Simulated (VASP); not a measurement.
# C (Cmme) in VASP: single point with r2SCAN

Aim: the single point of C with r2SCAN.

Program: VASP 6.6.1. These are calculated values, not measurements. Logs are shortened: lines on timing, memory, paths and dates and some standing lists are left out, and cuts for length are marked.

## Step 1: The cell of the first run

The structure is orthorhombic, space group Cmme (No. 67). The conventional cell has a = 2.456 Å, b = 4.254 Å, c = 7.173 Å, α = 90.00°, β = 90.00°, γ = 90.00°. Within 1.9 Å of C (site symmetry m) lie 3 C at 1.42 Å.

## Step 2: Single point, r2SCAN

Input file POSCAR:

```
C
1.0
    1.2280479700     -2.1270618200      0.0000000000
    1.2280479700      2.1270618200      0.0000000000
    0.0000000000      0.0000000000      7.1732677600
C
4
Direct
    0.0833794600      0.9166205400      0.7531376000
    0.5833794600      0.4166205400      0.2468624000
    0.9166205400      0.0833794600      0.2468624000
    0.4166205400      0.5833794600      0.7531376000
```

Input file INCAR.step1:

```
SYSTEM = C
PREC = Accurate
ENCUT = 660
ISMEAR = 0
SIGMA = 0.1
LREAL = .False.
LASPH = .True.
NELM = 120
NBANDS = 16
GGA = PE
ALGO = Normal
EDIFF = 1E-5
LWAVE = .True.
LCHARG = .False.
GGA_COMPAT = .False.
```

Input file INCAR.step2:

```
SYSTEM = C
PREC = Accurate
ENCUT = 660
EDIFF = 1E-6
ISMEAR = 0
SIGMA = 0.1
LREAL = .False.
LASPH = .True.
NELM = 120
ALGO = Normal
ISIF = 2
LWAVE = .False.
LCHARG = .False.
METAGGA = R2SCAN
LMIXTAU = .True.
NBANDS = 16
ISTART = 1
GGA_COMPAT = .False.
```

Input file KPOINTS:

```
regular mesh
0
Gamma
  9 9 4
  0 0 0
```

Potentials or basis: VASP PAW PBE potentials, release 64 (C).

The run is started by

```sh
$ cat potpaw_PBE.64/C/POTCAR > POTCAR
$ cp INCAR.step1 INCAR
$ mpirun -np 1 vasp_std > vasp.out
$ cp INCAR.step2 INCAR
$ mpirun -np 1 vasp_std > vasp.out
```

OUTCAR:

```text
SYSTEM = C
   PREC = Accurate
   ENCUT = 660
   EDIFF = 1E-6
   ISMEAR = 0
   LREAL = .False.
   LASPH = .True.
   NELM = 120
   ISIF = 2
   METAGGA = R2SCAN
   ISTART = 1

 ion  position               nearest neighbor table
   1  0.083  0.917  0.753-   4 1.42   4 1.42   4 1.42
   2  0.583  0.417  0.247-   3 1.42   3 1.42   3 1.42
   3  0.917  0.083  0.247-   2 1.42   2 1.42   2 1.42
   4  0.417  0.583  0.753-   1 1.42   1 1.42   1 1.42

  LATTYP: Found a hexagonal cell.
 ALAT       =     2.4561135566
 C/A-ratio  =     2.9205765918

  Lattice vectors:

 A1 = (   1.2280479700,  -2.1270618200,   0.0000000000)
 A2 = (   1.2280479700,   2.1270618200,   0.0000000000)
 A3 = (   0.0000000000,   0.0000000000,   7.1732677600)

Analysis of symmetry for initial positions (statically):
=====================================================================
 Subroutine PRICEL returns:
 Original cell was already a primitive cell.

 Routine SETGRP: Setting up the symmetry group for a
 hexagonal supercell.

 Subroutine GETGRP returns: Found  8 space group operations
 (whereof  4 operations were pure point group operations)
 out of a pool of 24 trial point group operations.

The static configuration has the point symmetry C_2h.
 The point group associated with its full space group is D_2h.

Analysis of symmetry for dynamics (positions and initial velocities):
=====================================================================
 Subroutine PRICEL returns:
 Original cell was already a primitive cell.

 Routine SETGRP: Setting up the symmetry group for a
 hexagonal supercell.

 Subroutine GETGRP returns: Found  8 space group operations
 (whereof  4 operations were pure point group operations)
 out of a pool of 24 trial point group operations.

The dynamic configuration has the point symmetry C_2h.
 The point group associated with its full space group is D_2h.

 Subroutine INISYM returns: Found  8 space group operations
 (whereof  4 operations are pure point group operations),
 and found     1 'primitive' translations

----------------------------------------------------------------------------------------

                                     Primitive cell

  volume of cell :      37.4751

  direct lattice vectors                    reciprocal lattice vectors
     1.228047970 -2.127061820  0.000000000     0.407150219 -0.235066041  0.000000000
     1.228047970  2.127061820  0.000000000     0.407150219  0.235066041  0.000000000
     0.000000000  0.000000000  7.173267760     0.000000000  0.000000000  0.139406479

  length of vectors
     2.456113557  2.456113557  7.173267760     0.470135453  0.470135453  0.139406479

  position of ions in fractional coordinates (direct lattice)
     0.083379460  0.916620540  0.753137600
     0.583379460  0.416620540  0.246862400
     0.916620540  0.083379460  0.246862400
     0.416620540  0.583379460  0.753137600

  ion indices of the primitive-cell ions
   primitive index   ion index
                 1           1
                 2           2
                 3           3
                 4           4

----------------------------------------------------------------------------------------

 KPOINTS: regular mesh

Automatic generation of k-mesh.
 Grid dimensions read from file:
 generate k-points for:    9    9    4

 Generating k-lattice:

  Cartesian coordinates                     Fractional coordinates (reciprocal lattice)
     0.045238913 -0.026118449  0.000000000     0.111111111  0.000000000  0.000000000
     0.045238913  0.026118449  0.000000000     0.000000000  0.111111111  0.000000000
     0.000000000  0.000000000  0.034851620     0.000000000  0.000000000  0.250000000

  Length of vectors
     0.052237273  0.052237273  0.034851620

  Shift w.r.t. Gamma in fractional coordinates (k-lattice)
     0.000000000  0.000000000  0.000000000

 Subroutine IBZKPT returns following result:
 ===========================================

 Found     75 irreducible k-points:

 Following reciprocal coordinates:
            Coordinates               Weight
  0.000000  0.000000  0.000000      1.000000
  0.111111  0.000000  0.000000      4.000000
 -0.111111  0.111111  0.000000      2.000000
  0.222222  0.000000  0.000000      4.000000
 -0.222222  0.222222  0.000000      2.000000
  0.333333  0.000000  0.000000      4.000000
[... 16 lines left out ...]
 -0.222222 -0.444444  0.000000      4.000000
  0.444444  0.333333  0.000000      4.000000
 [... further k-points ...]
   k-points           NKPTS =     75   k-points in BZ     NKDIM =     75   number of bands    NBANDS=     16
   number of dos      NEDOS =    301   number of ions     NIONS =      4
   total plane-waves  NPLWV =  34560
   dimension x,y,z NGX =    24 NGY =   24 NGZ =   60
   dimension x,y,z NGXF=    48 NGYF=   48 NGZF=  120
   ions per type =               4
   NGX,Y,Z   is equivalent  to a cutoff of  16.24, 16.24, 13.91 a.u.
   NGXF,Y,Z  is equivalent  to a cutoff of  32.49, 32.49, 27.81 a.u.
 SYSTEM =  C
   PREC   = accura    normal or accurate (medium, high low for compatibility)
   ISTART =      1    job   : 0-new  1-cont  2-samecut
   ICHARG =      0    charge: 1-file 2-atom 10-const
   ISPIN  =      1    spin polarized calculation?
   LNONCOLLINEAR =      F non collinear calculations
   LSORBIT =      F    spin-orbit coupling
   LASPH  =      T    aspherical Exc in radial PAW
   ENCUT  =  660.0 eV  48.51 Ry    6.96 a.u.   5.14  5.14 15.03*2*pi/ulx,y,z
   NELM   =    120;   NELMIN=  2; NELMDL=  0     # of ELM steps
   EDIFF  = 0.1E-05   stopping-criterion for ELM
   LREAL  =      F    real-space projection
   EDIFFG = 0.1E-04   stopping-criterion for IOM
   NSW    =      0    number of steps for IOM
   IBRION =     -1    ionic relax: 0-MD 1-quasi-New 2-CG
   NFREE  =      0    steps in history (QN), initial steepest desc. (CG)
   ISIF   =      2    stress and relaxation
   ISYM   =      2    0-nonsym 1-usesym 2-fastsym
   POTIM  = 0.5000    time-step for ionic-motion
   TEBEG  =    0.0;   TEEND  =   0.0 temperature during run
   PSTRESS=    0.0 pullay stress
   NELECT =      16.0000    total number of electrons
   NUPDOWN=      -1.0000    fix difference up-down
   EMIN   =  10.00;   EMAX   =-10.00  energy-range for DOS
   EFERMI =   0.00;   METHOD = LEGACY
   ISMEAR =     0;   SIGMA  =   0.10  broadening in eV -4-tet -1-fermi 0-gaus
   EFERMI_NEDOS =   21; number of points for ismear=-14 and -15
   IALGO  =     38    algorithm
   IMIX   =      4    mixing-type and parameters
     AMIX     =   0.40;   BMIX     =  1.00
     AMIX_MAG =   1.60;   BMIX_MAG =  1.00
  volume/ion in A,a.u.               =       9.37        63.22
  Fermi-wavevector in a.u.,A,eV,Ry     =   1.232728  2.329519 20.675669  1.519619
  Thomas-Fermi vector in A             =   2.367487
   LORBIT       =      0    0 simple, 1 ext, 2 COOP (PROOUT), +10 PAW based schemes
   METAGGA = R2SCAN    functional components
   LHFCALC =     F    Hartree Fock is set to
   AEXX    =    0.0000 exact exchange contribution
   IVDW    =     0    specifies the selected vdW correction
   LEPSILON=     F    determine dielectric tensor
   LRPA    =     F    only Hartree local field effects (RPA)
 non-spin polarized calculation
 Gauss-broadening in eV      SIGMA  =   0.10
  energy-cutoff  :      660.00
  volume of cell :       37.48
 maximum number of plane-waves:      1458
 NGX is ok and might be reduce to    24

 number of electron      16.0000000 magnetization

 Free energy of the ion-electron system (eV)
  ---------------------------------------------------
  ext. energy  EPLUGINS =         0.00000000
  ---------------------------------------------------
  free energy    TOTEN  =       -39.75588225 eV

  energy without entropy =      -39.75412802  energy(sigma->0) =      -39.75500514

 E-fermi :   4.1142     XC(G=0): -10.6642

 val. band max:        4.1009949941   @ k =   0.3333   0.3333   0.5000
 cond. band min:       4.1260312894   @ k =   0.3333   0.3333   0.5000
 fundamental gap:      0.0250362953
 Fermi energy:         4.1141667933

 k-point     1 :       0.0000    0.0000    0.0000
  band No.  band energies     occupation
      1     -16.8128      2.00000
      2     -16.6390      2.00000
      3      -4.6817      2.00000
      4      -3.2600      2.00000
      5       0.8915      2.00000
      6       0.8975      2.00000
[... 8 lines left out ...]
     15      16.5865      0.00000
     16      16.6769      0.00000

 k-point     2 :       0.1111    0.0000    0.0000
  band No.  band energies     occupation
      1     -16.5012      2.00000
      2     -16.3307      2.00000
      3      -4.3051      2.00000
      4      -2.9000      2.00000
      5      -0.3147      2.00000
      6      -0.2898      2.00000
[... 8 lines left out ...]
     15      15.4327      0.00000
     16      15.6293      0.00000

 k-point     3 :      -0.1111    0.1111    0.0000
  band No.  band energies     occupation
      1     -16.5013      2.00000
      2     -16.3307      2.00000
      3      -4.3056      2.00000
      4      -2.8992      2.00000
      5      -0.3200      2.00000
      6      -0.3005      2.00000
[... 8 lines left out ...]
     15      15.5253      0.00000
     16      15.5376      0.00000

 k-point     4 :       0.2222    0.0000    0.0000
  band No.  band energies     occupation
      1     -15.5735      2.00000
      2     -15.4123      2.00000
      3      -3.1914      2.00000
      4      -3.0671      2.00000
      5      -3.0172      2.00000
      6      -1.8428      2.00000
[... 8 lines left out ...]
     15      17.3364      0.00000
     16      17.3366      0.00000
[... 324 lines left out ...]
 k-point    22 :       0.3333    0.2222    0.0000
  band No.  band energies     occupation
      1     -11.1938      2.00000
      2     -11.0872      2.00000
      3      -8.5315      2.00000
      4      -8.4399      2.00000
      5      -5.6347      2.00000
      6      -5.5739      2.00000
[... 8 lines left out ...]
     15      16.5893      0.00000
     16      17.4084      0.00000

 k-point    23 :      -0.2222   -0.4444    0.0000
  band No.  band energies     occupation
      1     -11.1950      2.00000
      2     -11.0856      2.00000
      3      -8.5210      2.00000
      4      -8.4537      2.00000
      5      -5.6283      2.00000
      6      -5.5771      2.00000
[... 8 lines left out ...]
     15      17.2424      0.00000
     16      17.4012      0.00000

 k-point    24 :       0.4444    0.3333    0.0000
  band No.  band energies     occupation
      1     -11.1994      2.00000
      2     -11.0796      2.00000
      3      -8.5269      2.00000
      4      -8.4552      2.00000
      5      -5.6248      2.00000
      6      -5.5741      2.00000
[... 8 lines left out ...]
     15      17.4125      0.00000
     16      17.4302      0.00000

 [... further k-points ...]

------------------------ aborting loop because EDIFF is reached ----------------------------------------

  FORCE on cell =-STRESS in cart. coord.  units (eV):
  Direction    XX          YY          ZZ          XY          YZ          ZX
  --------------------------------------------------------------------------------------
  -------------------------------------------------------------------------------------
  Total        0.1337336      0.0429268     -0.2168513      0.0000000     -0.0000000      0.0000000
  in kB        5.7175310      1.8352580     -9.2710763      0.0000000     -0.0000000      0.0000000
  external PRESSURE =      -0.5727625 kB  Pullay stress =       0.0000000 kB

 VOLUME and BASIS-vectors are now :
 -----------------------------------------------------------------------------
  energy-cutoff  :      660.00
  volume of cell :       37.48
      direct lattice vectors                 reciprocal lattice vectors
     1.228047970 -2.127061820  0.000000000     0.407150219 -0.235066041  0.000000000
     1.228047970  2.127061820  0.000000000     0.407150219  0.235066041  0.000000000
     0.000000000  0.000000000  7.173267760     0.000000000  0.000000000  0.139406479

 POSITION                                       TOTAL-FORCE (eV/Angst)
 -----------------------------------------------------------------------------------
      1.22805      1.77236      5.40246         0.000000      0.020875     -0.003952
      1.22805     -0.35471      1.77081         0.000000      0.020875      0.003952
      1.22805     -1.77236      1.77081         0.000000     -0.020875      0.003952
      1.22805      0.35471      5.40246         0.000000     -0.020875     -0.003952
 -----------------------------------------------------------------------------------
    total drift:                                0.000000     -0.000000      0.000000

  FREE ENERGIE OF THE ION-ELECTRON SYSTEM (eV)
  ---------------------------------------------------
  free  energy   TOTEN  =       -39.7558822524 eV

  energy  without entropy=      -39.7541280192  energy(sigma->0) =      -39.75500514
```

It took 2.3 min on 1 thread of Intel Xeon 8481C, shared host; peak memory 0.2 GiB.

What came out:

* Free energy: -39.7559 eV
* Pressure: -0.1 GPa
* Largest force: 0.021 eV/Å

Forces on the atoms (eV/Å):
```
C    0.000  0.021 -0.004
C    0.000  0.021  0.004
C    0.000 -0.021  0.004
C    0.000 -0.021 -0.004
```

Caveat: the PAW data sets were made with another functional, which shifts forces and pressure a little.
